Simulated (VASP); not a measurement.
Set up this calculation in VASP 6.6.1, as the native input.

| Quantity | Value |
| --- | --- |
| Task | single point |
| Functional | PBE |
| Potentials or basis | VASP PAW PBE potentials, release 64 (Al, Sb, In_d) |
| Cutoff | 400 eV |
| k mesh | 6 × 4 × 2 |
| Occupations | gaussian, width 0.03 eV |
| Spin | no spin polarisation |
| Dipole correction | no |
| Further INCAR settings | ALGO = Normal; EDIFF = 1e-06; NBANDS = 66 |

The structure of AlInSb2 (an interface model) lies in POSCAR:

```
AlInSb2
1.0
    4.4016116806      0.0000000000      0.0000000000
    0.0000000000      6.2248189919      0.0000000000
    0.0000000000      0.0000000000     18.5094977786
Al Sb In
4 8 4
Direct
    0.0000000000      0.0000000000      0.0000000000
    0.5000000000      0.5000000000      0.1189001047
    0.0000000000      0.0000000000      0.2378002094
    0.5000000000      0.5000000000      0.3567057647
    0.5000000000      0.2500000000      0.0000000000
    0.0000000000      0.7500000000      0.1189001047
    0.5000000000      0.2500000000      0.2378002094
    0.0000000000      0.7500000000      0.3567057647
    0.5000000000      0.2500000000      0.4779975483
    0.0000000000      0.7500000000      0.6115677710
    0.5000000000      0.2500000000      0.7451379937
    0.0000000000      0.7500000000      0.8787082164
    0.0000000000      0.0000000000      0.4779975483
    0.5000000000      0.5000000000      0.6115677710
    0.0000000000      0.0000000000      0.7451379937
    0.5000000000      0.5000000000      0.8787082164
```

One way to write it, as run:

INCAR

```
PREC = Accurate
ENCUT = 400
EDIFF = 1E-6
ISMEAR = 0
SIGMA = 0.03
LREAL = F
LASPH = T
NELM = 120
ALGO = Normal
ISIF = 2
LWAVE = F
LCHARG = F
GGA = PE
NBANDS = 66
GGA_COMPAT = F
```

KPOINTS

```
Automatic mesh
0
Gamma
  6 4 2
```

Potentials or basis: VASP PAW PBE potentials, release 64 (Al, Sb, In_d).

Launch:

```sh
$ cat potpaw_PBE.64/Al/POTCAR potpaw_PBE.64/Sb/POTCAR potpaw_PBE.64/In_d/POTCAR > POTCAR
$ mpirun -np 1 vasp_std > vasp.out
```

It gave:

```
Pressure               : 2.7 GPa
Largest force          : 1.243 eV/Å
Band gap on the k mesh : 0.49 eV
```

Caveat: semilocal functionals underestimate gaps, and a narrow one can read as zero; spin-orbit coupling is left out, which moves the levels of the heavy elements.

Run time: 12 min on 1 thread of Intel(R) Xeon(R) Platinum 8259CL CPU @ 2.50GHz (Skylake/Cascade Lake), with other jobs on the host, peak memory 0.64 GiB.
